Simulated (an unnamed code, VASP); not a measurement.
## SrO: VASP beside the unnamed code

File INCAR:

```
SYSTEM = SrO
ALGO = Normal
EDIFF = 1E-6
EDIFFG = -0.01
ENCUT = 600
GGA = PE
IBRION = 2
ISIF = 3
ISMEAR = 0
LASPH = .True.
LCHARG = .False.
LREAL = .False.
LWAVE = .False.
NELM = 80
NSW = 100
PREC = Accurate
SIGMA = 0.02
```

The input KPOINTS:

```
k-points
0
Gamma
  8 8 4
  0 0 0
```

The input POSCAR:

```
SrO
1.0
    3.6494049085      0.0000000000      0.0000000000
    0.0000000000      3.6494049085      0.0000000000
    0.0000000000      0.0000000000      6.5718947212
Sr O
2 2
Direct
    0.5000000000      0.5000000000      0.2500000000
    0.5000000000      0.5000000000      0.7500000000
    0.0000000000      0.5000000000      0.0000000000
    0.5000000000      0.0000000000      0.5000000000
```

Input for the unnamed code:

```yaml
crystal:
  lattice:
    - [3.6494049085, 0.0, 0.0]
    - [0.0, 3.6494049085, 0.0]
    - [0.0, 0.0, 6.5718947212]
  atoms:
    - { symbol: Sr, position: [0.5, 0.5, 0.25] }
    - { symbol: Sr, position: [0.5, 0.5, 0.75] }
    - { symbol: O, position: [0.0, 0.5, 0.0] }
    - { symbol: O, position: [0.5, 0.0, 0.5] }
basis:
  ecutwfc: 420
kpoints:
  mp_grid: { grid: [8, 8, 4] }
hamiltonian:
  xc: pbe
scf:
  occupations: { method: gaussian, width: 0.02 }
output:
  forces: true
  stress: true
  eigenvalues: true
relax:
  adjacent_minimum: "off"
  f_tol: 0.01
  max_steps: 80
  cell: { stress_tol: 0.05 }
```

Change from the starting cell: ordered vacancies on the cation sites of antifluorite (P4_2/mmc, No. 131).

Alike in both runs: task relaxation of cell and atoms; functional PBE; k mesh 8 × 8 × 4; occupations gaussian, width 0.02 eV; no spin polarisation.

```csv
,VASP,unnamed code
version,VASP 6.6.1,unnamed code
potentials or method,"VASP PAW PBE potentials, release 64 (Sr_sv, O)","scalar-relativistic, plane waves, PAW"
plane-wave cutoff (eV),600,420
valence electrons in the cell,32,32
```

VASP gave:

| Property | Result |
| --- | --- |
| gap on the k mesh at the Fermi level, each at its own relaxed structure (eV) | 1.97 |
| relaxed volume (Å³/atom) | 21.97 |
| relaxed length of the cell vector where the two differ most in proportion (Å) | 6.602 |

Question: What did the unnamed code give for the same quantities?

Answer: gap on the k mesh at the Fermi level, each at its own relaxed structure (eV): 1.99; relaxed volume (Å³/atom): 21.82; relaxed length of the cell vector where the two differ most in proportion (Å): 6.585.

How long it took:

|  | VASP | unnamed code |
| --- | --- | --- |
| wall time | not given | 17 s |
| run on | 1 core | 1 thread |
| processor | Intel Xeon 6975P-C (Granite Rapids) | Arm Neoverse V2 |
| launch command | `mpirun -np 1 vasp_std > vasp.out` | `dft run input.yaml --threads 1 --pin off --max-ram 2560MiB --backend cpu --events-out ev --progress --plain --runs-dir out` |

Each time is that of a single run on a host shared with other jobs, which can slow it. The unnamed code's time covers its whole relaxation, of 4 steps. The unnamed code was a development build. These times show the scale of the cost.
